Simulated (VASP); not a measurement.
Here is a VASP 6.6.1 calculation.

File INCAR:

```
SYSTEM = Al2Cu
  PREC = Accurate
  ENCUT = 520
  EDIFF = 1E-6
  ISMEAR = 0
  SIGMA = 0.15
  LREAL = .False.
  LASPH = .True.
  NELM = 100
  ALGO = Fast
  ISIF = 2
  LWAVE = .False.
  LCHARG = .False.
  GGA = PE
  NBANDS = 26
```

KPOINTS

```
Automatic mesh
0
Gamma
  10 10 10
  0 0 0
```

POSCAR

```
Al2Cu
1.0
   -3.1169500000      3.1169500000      2.4657000000
    3.1169500000     -3.1169500000      2.4657000000
    3.1169500000      3.1169500000     -2.4657000000
Al Cu
4 2
Direct
    0.1587211657      0.6587211657      0.8174423314
    0.6587211657      0.8412788343      0.5000000000
    0.8412788343      0.3412788343      0.1825576686
    0.3412788343      0.1587211657      0.5000000000
    0.7500000000      0.7500000000      0.0000000000
    0.2500000000      0.2500000000      0.0000000000
```

Potentials or basis: VASP PAW PBE potentials, release 64 (Al, Cu).

Command:

```bash
$ cat potpaw_PBE.64/Al/POTCAR potpaw_PBE.64/Cu/POTCAR > POTCAR
$ mpirun -np 1 vasp_std > vasp.out
```

Problem. What does it give for the largest force?

Solution. 0.016 eV/Å.

Problem. Estimate the band gap on the k mesh.

Solution. Zero (bands 17 and 18 overlap by 4.30 eV).

Stress tensor (GPa, compression positive):
```
-6.43  0.00  0.00
 0.00 -6.43  0.00
 0.00  0.00 -4.24
```

Caveat: the cell stands under tension.

Timing: the PBE single point behind this (6 atoms in its input) took 9.7 min (wall time) on one MPI rank of AMD EPYC 7R43 (Zen 3). The host was shared, so the time is rough.
